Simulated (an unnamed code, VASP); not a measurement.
Sr3Cl4: VASP beside the unnamed code

```
CELL_PARAMETERS angstrom
5.97152 0.00000 0.00000
0.00000 5.97152 0.00000
0.00000 0.00000 5.97152
ATOMIC_POSITIONS crystal
Sr 0.50000 0.00000 0.00000
Sr 0.00000 0.50000 0.00000
Sr 0.00000 0.00000 0.50000
Cl 0.00000 0.50000 0.50000
Cl 0.50000 0.00000 0.50000
Cl 0.50000 0.50000 0.00000
Cl 0.00000 0.00000 0.00000
```

Alike in both runs: task single point; functional r2SCAN; k mesh 6 × 6 × 6; occupations gaussian, width 0.1 eV; no spin polarisation.

|  | VASP | unnamed code |
| --- | --- | --- |
| version | VASP 6.6.1 | unnamed code |
| potentials or method | VASP PAW PBE potentials, release 64 (Sr_sv, Cl) | scalar-relativistic, plane waves, PAW |
| plane-wave cutoff (eV) | 520 | 500 |
| valence electrons in the cell | 58 | 58 |

```csv
,VASP,unnamed code,unnamed code less VASP
gap on the k mesh at the Fermi level (eV),none,none,-
pressure (GPa),-0.9,-1.0,-0.07
```

VASP's potentials were made for PBE, not for r2SCAN. A gap of «none» marks a metal or a gap that the smearing closes. The functional is the same, so the differences come from potentials, cutoffs and numerics.

How long it took:

|  | VASP | unnamed code |
| --- | --- | --- |
| wall time | not given | 109 s |
| run on | 1 core | 1 thread |
| processor | virtual AMD Turin | Arm Neoverse V2 |
| launch command | `mpirun -np 1 vasp_std > vasp.out` | `dft run input.yaml --threads 1 --pin off --max-ram 2048MiB --backend cpu --events-out ev --progress --plain --runs-dir out` |

Each time is that of a single run on a shared host, so it is rough. A run may also have computed things that aren't shown. The unnamed code was a development build.
